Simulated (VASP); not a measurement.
# InAs in VASP: further runs

Aim: see how the results for InAs move with the level of theory and the settings. Levels: revPBE+D4, LDA, HSE06, PBE. Tasks: relaxation of cell and atoms, single point.

Program: VASP 6.6.1. These are calculated values, not measurements. Logs are shortened: lines on timing, memory, paths and dates and some standing lists are left out, and cuts for length are marked.

## (1) The cell of the first run

It takes space group F-43m (No. 216, cubic). The conventional cell has a = 6.036 Å, b = 6.036 Å, c = 6.036 Å, α = 90.00°, β = 90.00°, γ = 90.00°. Within 3.4 Å of In (site symmetry -43m) lie 4 As at 2.61 Å. Within 3.4 Å of As (site symmetry -43m) lie 4 In at 2.61 Å.

## (2) Relaxation of cell and atoms, revPBE+D4

File INCAR:

```
PREC = Accurate
ENCUT = 600
EDIFF = 1E-7
ISMEAR = -1
SIGMA = 0.05
LREAL = F
LASPH = T
NELM = 60
ALGO = Normal
ISIF = 3
LWAVE = F
LCHARG = F
GGA = RE
IVDW = 13
IBRION = 2
NSW = 60
EDIFFG = -0.01
```

File KPOINTS:

```
regular mesh
0
Gamma
  8 8 8
```

File POSCAR:

```
InAs
1.0
    0.0000000000      3.0180000000      3.0180000000
    3.0180000000      0.0000000000      3.0180000000
    3.0180000000      3.0180000000      0.0000000000
In As
1 1
Direct
    0.0000000000      0.0000000000      0.0000000000
    0.7500000000      0.7500000000      0.7500000000
```

Potentials or basis: VASP PAW PBE potentials, release 64 (In_d, As).

Started as:

```sh
> cat potpaw_PBE.64/In_d/POTCAR potpaw_PBE.64/As/POTCAR > POTCAR
> mpirun -np 1 vasp_std > vasp.out
```

OUTCAR:

```text
PREC = Accurate
   ENCUT = 600
   EDIFF = 1E-7
   ISMEAR = -1
   LREAL = F
   LASPH = T
   NELM = 60
   ISIF = 3
   GGA = RE
   IVDW = 13
   IBRION = 2
   NSW = 60
   EDIFFG = -0.01

 ion  position               nearest neighbor table
   1  0.000  0.000  0.000-   2 2.61   2 2.61   2 2.61   2 2.61
   2  0.750  0.750  0.750-   1 2.61   1 2.61   1 2.61   1 2.61

  LATTYP: Found a face centered cubic cell.
 ALAT       =     6.0360000000

  Lattice vectors:

 A1 = (   0.0000000000,   3.0180000000,   3.0180000000)
 A2 = (   3.0180000000,   0.0000000000,   3.0180000000)
 A3 = (   3.0180000000,   3.0180000000,   0.0000000000)

Analysis of symmetry for initial positions (statically):
=====================================================================
 Subroutine PRICEL returns:
 Original cell was already a primitive cell.

 Routine SETGRP: Setting up the symmetry group for a
 face centered cubic supercell.

 Subroutine GETGRP returns: Found 24 space group operations
 (whereof 24 operations were pure point group operations)
 out of a pool of 48 trial point group operations.

The static configuration has the point symmetry T_d .

Analysis of symmetry for dynamics (positions and initial velocities):
=====================================================================
 Subroutine PRICEL returns:
 Original cell was already a primitive cell.

 Routine SETGRP: Setting up the symmetry group for a
 face centered cubic supercell.

 Subroutine GETGRP returns: Found 24 space group operations
 (whereof 24 operations were pure point group operations)
 out of a pool of 48 trial point group operations.

The dynamic configuration has the point symmetry T_d .

 Subroutine INISYM returns: Found 24 space group operations
 (whereof 24 operations are pure point group operations),
 and found     1 'primitive' translations

----------------------------------------------------------------------------------------

                                     Primitive cell

  volume of cell :      54.9778

  direct lattice vectors                    reciprocal lattice vectors
     0.000000000  3.018000000  3.018000000    -0.165672631  0.165672631  0.165672631
     3.018000000  0.000000000  3.018000000     0.165672631 -0.165672631  0.165672631
     3.018000000  3.018000000  0.000000000     0.165672631  0.165672631 -0.165672631

  length of vectors
     4.268096531  4.268096531  4.268096531     0.286953414  0.286953414  0.286953414

  position of ions in fractional coordinates (direct lattice)
     0.000000000  0.000000000  0.000000000
[... 70 lines left out ...]
   ISTART =      0    job   : 0-new  1-cont  2-samecut
   ICHARG =      2    charge: 1-file 2-atom 10-const
   ISPIN  =      1    spin polarized calculation?
   LNONCOLLINEAR =      F non collinear calculations
   LSORBIT =      F    spin-orbit coupling
   LASPH  =      T    aspherical Exc in radial PAW
   ENCUT  =  600.0 eV  44.10 Ry    6.64 a.u.   8.52  8.52  8.52*2*pi/ulx,y,z
   NELM   =     60;   NELMIN=  2; NELMDL= -5     # of ELM steps
   EDIFF  = 0.1E-06   stopping-criterion for ELM
   LREAL  =      F    real-space projection
   EDIFFG = -.1E-01   stopping-criterion for IOM
   NSW    =     60    number of steps for IOM
   IBRION =      2    ionic relax: 0-MD 1-quasi-New 2-CG
   NFREE  =      1    steps in history (QN), initial steepest desc. (CG)
   ISIF   =      3    stress and relaxation
   ISYM   =      2    0-nonsym 1-usesym 2-fastsym
   POTIM  = 0.5000    time-step for ionic-motion
   TEBEG  =    0.0;   TEEND  =   0.0 temperature during run
   PSTRESS=    0.0 pullay stress
   NELECT =      18.0000    total number of electrons
   NUPDOWN=      -1.0000    fix difference up-down
   EMIN   =  10.00;   EMAX   =-10.00  energy-range for DOS
   EFERMI =   0.00;   METHOD = LEGACY
   ISMEAR =    -1;   SIGMA  =   0.05  broadening in eV -4-tet -1-fermi 0-gaus
   EFERMI_NEDOS =   21; number of points for ismear=-14 and -15
   IALGO  =     38    algorithm
   IMIX   =      4    mixing-type and parameters
     AMIX     =   0.40;   BMIX     =  1.00
     AMIX_MAG =   1.60;   BMIX_MAG =  1.00
  volume/ion in A,a.u.               =      27.49       185.50
  Fermi-wavevector in a.u.,A,eV,Ry     =   1.128331  2.132236 17.321990  1.273130
  Thomas-Fermi vector in A             =   2.265020
   LORBIT       =      0    0 simple, 1 ext, 2 COOP (PROOUT), +10 PAW based schemes
   GGA     = RE    functional components
   LHFCALC =     F    Hartree Fock is set to
   AEXX    =    0.0000 exact exchange contribution
   IVDW    =    13    specifies the selected vdW correction
   LEPSILON=     F    determine dielectric tensor
   LRPA    =     F    only Hartree local field effects (RPA)
 conjugate gradient relaxation of ions
 non-spin polarized calculation
  energy-cutoff  :      600.00
  volume of cell :       54.98
 maximum number of plane-waves:      1856
 NGX is ok and might be reduce to    36
   NGX = 17   NGY = 17   NGZ = 17

--------------------------------------- Ionic step        1  -------------------------------------------

 number of electron      18.0000003 magnetization

 Free energy of the ion-electron system (eV)
  ---------------------------------------------------
  ext. energy  EPLUGINS =         0.00000000
  ---------------------------------------------------
  free energy    TOTEN  =        -7.05348238 eV

  energy without entropy =       -7.05291681  energy(sigma->0) =       -7.05319960

 E-fermi :   4.6970     XC(G=0):  -8.9941

 val. band max:        4.6445829742   @ k =   0.0000   0.0000   0.0000
 cond. band min:       5.6847869626   @ k =   0.5000   0.0000   0.0000
 fundamental gap:      1.0402039884
 Fermi energy:         4.6970028494

 k-point     1 :       0.0000    0.0000    0.0000
  band No.  band energies     occupation
      1      -9.7766      2.00000
      2      -9.7766      2.00000
      3      -9.7766      2.00000
      4      -9.6498      2.00000
      5      -9.6498      2.00000
      6      -7.2217      2.00000
      7       4.5685      1.85781
      8       4.6446      1.48093
      9       4.6446      1.48093
     10       4.6446      1.48093
     11       8.5853      0.00000
     12       8.5853      0.00000
     13       8.5853      0.00000
[... 447 lines left out ...]
--------------------------------------- Ionic step        3  -------------------------------------------

 number of electron      18.0000002 magnetization

 Free energy of the ion-electron system (eV)
  ---------------------------------------------------
  ext. energy  EPLUGINS =         0.00000000
  ---------------------------------------------------
  free energy    TOTEN  =        -7.10764227 eV

  energy without entropy =       -7.10707412  energy(sigma->0) =       -7.10735819

 E-fermi :   4.3493     XC(G=0):  -8.8373

 val. band max:        4.2988311266   @ k =   0.0000   0.0000   0.0000
 cond. band min:       5.2650321286   @ k =   0.5000   0.0000   0.0000
 fundamental gap:      0.9662010020
 Fermi energy:         4.3492680345

 k-point     1 :       0.0000    0.0000    0.0000
  band No.  band energies     occupation
      1     -10.0551      2.00000
      2     -10.0551      2.00000
      3     -10.0551      2.00000
      4      -9.9424      2.00000
      5      -9.9424      2.00000
      6      -7.3464      2.00000
      7       4.0450      1.99546
      8       4.2988      1.46555
      9       4.2988      1.46555
     10       4.2988      1.46555
     11       8.2245      0.00000
     12       8.2245      0.00000
     13       8.2245      0.00000
[... 401 lines left out ...]
  FREE ENERGIE OF THE ION-ELECTRON SYSTEM (eV)
  ---------------------------------------------------
  free  energy   TOTEN  =        -8.1498582607 eV

  energy  without entropy=       -8.1492901114  energy(sigma->0) =       -8.14957419

 reached required accuracy - stopping structural energy minimisation
```

Wall time 1.8 min (1 thread of Intel Xeon 8259CL, shared host); peak memory 0.23 GiB.

What came out:

| Quantity | Value |
| --- | --- |
| Free energy | -8.1499 eV |
| Relaxed volume | 28.46 Å³/atom |
| Relaxed cell | a = 4.318 Å, b = 4.318 Å, c = 4.318 Å, α = 60.00°, β = 60.00°, γ = 60.00° |
| Space group after relaxing (to 0.1 Å) | F-43m (No. 216) |
| Energy gained by relaxing | 6.0 meV/atom |
| Ionic steps | 3 |
| Pressure after relaxing | 0.0 GPa |
| Band gap on the k mesh | zero (filled and empty bands touch) |
| Dispersion energy per atom | -0.521 eV |

Step by step:
```csv
step,energy change (eV),largest force (eV/Å),pressure (GPa),volume (Å³)
1,0.0000,0.0000,2.05,54.98
2,-0.0097,0.0000,-0.81,57.82
3,-0.0120,0.0000,0.02,56.92
```

Final structure:
```
In As
1.0
     0.00000    3.05310    3.05310
     3.05310    0.00000    3.05310
     3.05310    3.05310    0.00000
In As
1 1
Cartesian
  0.0000 0.0000 0.0000
  4.5796 4.5796 4.5796
```

Caveat: semilocal functionals underestimate gaps, so a narrow gap can read as zero; the PAW data sets were made with another functional, which shifts forces and pressure a little; spin-orbit coupling is left out, which moves the levels of the heavy elements.

## (3) Single point, LDA, non-collinear spin, zero start, spin-orbit coupling

File INCAR:

```
SYSTEM = InAs
PREC     = Accurate       ! precision mode
ENCUT    = 520            ! plane-wave cutoff, eV
EDIFF    = 1E-7           ! SCF threshold, eV
ISMEAR   = -1             ! smearing method
SIGMA    = 0.05           ! smearing width, eV
LREAL    = .False.        ! projectors in reciprocal space
LASPH    = .True.         ! aspherical terms in the spheres
NELM     = 150            ! most SCF steps
ALGO     = Normal         ! electronic algorithm
ISIF     = 2              ! what is computed and relaxed
LWAVE    = .False.        ! write WAVECAR
LCHARG   = .True.         ! write CHGCAR
LNONCOLLINEAR= .True.         ! non-collinear magnetism
MAGMOM   = 0 0 0 0 0 0    ! initial moments
LORBIT   = 11             ! projections on sites
LSORBIT  = .True.         ! spin-orbit coupling
GGA_COMPAT= .False.      
LORBMOM  = .True.       
LVHAR    = .True.       
NBANDS   = 30             ! bands
```

File KPOINTS:

```
regular mesh
0
Gamma
  6 6 6
  0 0 0
```

POSCAR is that of step 2.

Potentials or basis: VASP PAW LDA potentials, release 64 (In_d, As).

Started as:

```sh
> cat potpaw_LDA.64/In_d/POTCAR potpaw_LDA.64/As/POTCAR > POTCAR
> mpirun -np 1 vasp_ncl > vasp.out
```

OUTCAR:

```text
SYSTEM = InAs
   PREC = Accurate
   ENCUT = 520
   EDIFF = 1E-7
   ISMEAR = -1
   LREAL = .False.
   LASPH = .True.
   NELM = 150
   ISIF = 2
   LNONCOLLINEAR = .True.
   LORBIT = 11
   LSORBIT = .True.

 ion  position               nearest neighbor table
   1  0.000  0.000  0.000-   2 2.61   2 2.61   2 2.61   2 2.61
   2  0.750  0.750  0.750-   1 2.61   1 2.61   1 2.61   1 2.61

  LATTYP: Found a face centered cubic cell.
 ALAT       =     6.0360000000

  Lattice vectors:

 A1 = (   0.0000000000,   3.0180000000,   3.0180000000)
 A2 = (   3.0180000000,   0.0000000000,   3.0180000000)
 A3 = (   3.0180000000,   3.0180000000,   0.0000000000)

Analysis of symmetry for initial positions (statically):
=====================================================================
 Subroutine PRICEL returns:
 Original cell was already a primitive cell.

 Routine SETGRP: Setting up the symmetry group for a
 face centered cubic supercell.

 Subroutine GETGRP returns: Found 24 space group operations
 (whereof 24 operations were pure point group operations)
 out of a pool of 48 trial point group operations.

The static configuration has the point symmetry T_d .

Analysis of symmetry for dynamics (positions and initial velocities):
=====================================================================
 Subroutine PRICEL returns:
 Original cell was already a primitive cell.

 Routine SETGRP: Setting up the symmetry group for a
 face centered cubic supercell.

 Subroutine GETGRP returns: Found 24 space group operations
 (whereof 24 operations were pure point group operations)
 out of a pool of 48 trial point group operations.

The dynamic configuration has the point symmetry T_d .

Analysis of structural, dynamic, and magnetic symmetry:
=====================================================================
 Subroutine PRICEL returns:
 Original cell was already a primitive cell.

 Routine SETGRP: Setting up the symmetry group for a
 face centered cubic supercell.

 Subroutine GETGRP returns: Found 24 space group operations
 (whereof 24 operations were pure point group operations)
 out of a pool of 48 trial point group operations.

The overall configuration has the point symmetry T_d .

 Subroutine INISYM returns: Found 24 space group operations
 (whereof 24 operations are pure point group operations),
 and found     1 'primitive' translations

----------------------------------------------------------------------------------------

                                     Primitive cell

  volume of cell :      54.9778

  direct lattice vectors                    reciprocal lattice vectors
     0.000000000  3.018000000  3.018000000    -0.165672631  0.165672631  0.165672631
     3.018000000  0.000000000  3.018000000     0.165672631 -0.165672631  0.165672631
     3.018000000  3.018000000  0.000000000     0.165672631  0.165672631 -0.165672631

  length of vectors
     4.268096531  4.268096531  4.268096531     0.286953414  0.286953414  0.286953414

  position of ions in fractional coordinates (direct lattice)
     0.000000000  0.000000000  0.000000000
[... 864 lines left out ...]
  --------------------------------------------------------------------------------------
  -------------------------------------------------------------------------------------
  Total       -0.0346119     -0.0346119     -0.0346119      0.0000000      0.0000000     -0.0000000
  in kB       -1.0086676     -1.0086676     -1.0086676      0.0000000      0.0000000     -0.0000000
  external PRESSURE =      -1.0086676 kB  Pullay stress =       0.0000000 kB

 VOLUME and BASIS-vectors are now :
 -----------------------------------------------------------------------------
  energy-cutoff  :      520.00
  volume of cell :       54.98
      direct lattice vectors                 reciprocal lattice vectors
     0.000000000  3.018000000  3.018000000    -0.165672631  0.165672631  0.165672631
     3.018000000  0.000000000  3.018000000     0.165672631 -0.165672631  0.165672631
     3.018000000  3.018000000  0.000000000     0.165672631  0.165672631 -0.165672631

 POSITION                                       TOTAL-FORCE (eV/Angst)
 -----------------------------------------------------------------------------------
      0.00000      0.00000      0.00000         0.000000      0.000000      0.000000
      4.52700      4.52700      4.52700        -0.000000     -0.000000     -0.000000
 -----------------------------------------------------------------------------------
    total drift:                                0.000000      0.000000      0.000000

  FREE ENERGIE OF THE ION-ELECTRON SYSTEM (eV)
  ---------------------------------------------------
  free  energy   TOTEN  =        -9.0623329600 eV

  energy  without entropy=       -9.0616417980  energy(sigma->0) =       -9.06198738

 orbital moment (x)

 # of ion     p       d       tot
 ----------------------------------------
  1        -0.000   0.000  -0.000
  2         0.000  -0.000   0.000
 ----------------------------------------
            0.000   0.000   0.000

 orbital moment (y)

 # of ion     p       d       tot
 ----------------------------------------
  1         0.000   0.000   0.000
  2         0.000  -0.000   0.000
 ----------------------------------------
            0.000   0.000   0.000

 orbital moment (z)

 # of ion     p       d       tot
 ----------------------------------------
  1         0.000   0.000   0.000
  2        -0.000   0.000  -0.000
 ----------------------------------------
           -0.000   0.000  -0.000

 Spin-Orbit-Coupling matrix elements

 Ion:    1  E_soc:     -0.0769248
 l=   1
     0.0000000    -0.0061514    -0.0061514
    -0.0061514     0.0000000    -0.0061514
    -0.0061514    -0.0061514     0.0000000
 l=   2
     0.0000000    -0.0013408     0.0000000    -0.0013408    -0.0053286
    -0.0013408     0.0000000    -0.0039965    -0.0013408    -0.0013322
     0.0000000    -0.0039965     0.0000000    -0.0039965     0.0000000
    -0.0013408    -0.0013408    -0.0039965     0.0000000    -0.0013322
    -0.0053286    -0.0013322     0.0000000    -0.0013322     0.0000000
 l=   3
     0.0000000     0.0000000     0.0000000     0.0000000     0.0000000     0.0000000     0.0000000
     0.0000000     0.0000000     0.0000000     0.0000000     0.0000000     0.0000000     0.0000000
     0.0000000     0.0000000     0.0000000     0.0000000     0.0000000     0.0000000     0.0000000
     0.0000000     0.0000000     0.0000000     0.0000000     0.0000000     0.0000000     0.0000000
     0.0000000     0.0000000     0.0000000     0.0000000     0.0000000     0.0000000     0.0000000
     0.0000000     0.0000000     0.0000000     0.0000000     0.0000000     0.0000000     0.0000000
     0.0000000     0.0000000     0.0000000     0.0000000     0.0000000     0.0000000     0.0000000

 Ion:    2  E_soc:     -0.0281418
 l=   1
     0.0000000    -0.0046885    -0.0046885
    -0.0046885     0.0000000    -0.0046885
    -0.0046885    -0.0046885     0.0000000
 l=   2
     0.0000000    -0.0000007     0.0000000    -0.0000007    -0.0000011
    -0.0000007     0.0000000    -0.0000008    -0.0000007    -0.0000003
     0.0000000    -0.0000008     0.0000000    -0.0000008     0.0000000
    -0.0000007    -0.0000007    -0.0000008     0.0000000    -0.0000003
    -0.0000011    -0.0000003     0.0000000    -0.0000003     0.0000000
 l=   3
     0.0000000     0.0000000     0.0000000     0.0000000     0.0000000     0.0000000     0.0000000
     0.0000000     0.0000000     0.0000000     0.0000000     0.0000000     0.0000000     0.0000000
     0.0000000     0.0000000     0.0000000     0.0000000     0.0000000     0.0000000     0.0000000
     0.0000000     0.0000000     0.0000000     0.0000000     0.0000000     0.0000000     0.0000000
     0.0000000     0.0000000     0.0000000     0.0000000     0.0000000     0.0000000     0.0000000
     0.0000000     0.0000000     0.0000000     0.0000000     0.0000000     0.0000000     0.0000000
     0.0000000     0.0000000     0.0000000     0.0000000     0.0000000     0.0000000     0.0000000

 total charge

# of ion       s       p       d       tot
------------------------------------------
    1        0.862   0.751   9.886  11.500
    2        1.228   1.570   0.022   2.820
--------------------------------------------------
tot          2.090   2.321   9.908  14.320

 magnetization (x)

# of ion       s       p       d       tot
------------------------------------------
    1        0.000   0.000   0.000   0.000
    2       -0.000   0.000   0.000   0.000
--------------------------------------------------
tot          0.000   0.000   0.000   0.000

 magnetization (y)

# of ion       s       p       d       tot
------------------------------------------
    1        0.000   0.000  -0.000   0.000
    2        0.000   0.000   0.000   0.000
--------------------------------------------------
tot          0.000   0.000  -0.000   0.000

 magnetization (z)

# of ion       s       p       d       tot
------------------------------------------
    1        0.000   0.000   0.000   0.000
    2        0.000   0.000  -0.000   0.000
--------------------------------------------------
tot          0.000   0.000   0.000   0.000
```

Run time: 1.9 min. Hardware: 1 thread of Intel Xeon 8259CL, shared host; peak memory 0.27 GiB.

Results:

| Item | Value |
| --- | --- |
| Free energy | -9.0623 eV |
| Pressure | -0.1 GPa |
| Net moment | 0.00 μB per cell |
| Valence electrons inside the program's atomic spheres | In 11.50; As 2.82 |

Moments on the atoms (μB; x, y, z):
```
In  0.00 0.00 0.00
As  0.00 0.00 0.00
```

(Continued in part 2 of 2.)
